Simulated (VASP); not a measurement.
Input of a VASP 6.6.1 run:

INCAR

```
SYSTEM = WSe2
  ALGO = Normal
  DIPOL = 0.5 0.5 0.352
  EDIFF = 1E-6
  ENCUT = 400
  GGA = PS
  GGA_COMPAT = .False.
  IDIPOL = 3
  ISIF = 2
  ISMEAR = 0
  IVDW = 12
  LASPH = .True.
  LCHARG = .True.
  LDIPOL = .True.
  LELF = .True.
  LREAL = .False.
  LVACPOTAV = .True.
  LVHAR = .True.
  LWAVE = .False.
  NBANDS = 20
  NELM = 120
  NELMDL = -8
  PREC = Accurate
  SIGMA = 0.04
```

KPOINTS

```
k-points
0
Gamma
  12 12 1
  0 0 0
```

POSCAR

```
WSe2
1.0
    3.2353893154      0.0000000000      0.0000000000
   -1.6176946577      2.8019293383      0.0000000000
    0.0000000000      0.0000000000     26.1400000000
Se W
2 1
Direct
    0.6666666667      0.3333333333      0.2875956347
    0.6666666667      0.3333333333      0.4162265623
    0.3333333333      0.6666666667      0.3519409883
```

Potentials or basis: VASP PAW PBE potentials, release 64 (Se, W_sv).

Command:

```sh
$ cat potpaw_PBE.64/Se/POTCAR potpaw_PBE.64/W_sv/POTCAR > POTCAR
$ mpirun -np 1 vasp_std > vasp.out
```

Task: Estimate the largest force.

Result: 0.104 eV/Å.

Task: Estimate the dispersion energy per atom.

Result: -0.293 eV.

Task: What does it give for the band gap on the k mesh?

Result: 1.65 eV (least direct gap 1.83 eV).

Forces on the atoms (eV/Å):
```
Se   0.000  0.000 -0.080
Se   0.000  0.000  0.104
W    0.000  0.000 -0.024
```

Caveat: the PAW data sets were made with another functional, which shifts forces and pressure a little; spin-orbit coupling is left out, which moves the levels of the heavy elements.

The PBEsol+D3(BJ) single point behind this (3 atoms in its input) took 2.5 min on one MPI rank of Intel Xeon 8481C. The host was shared with other jobs.
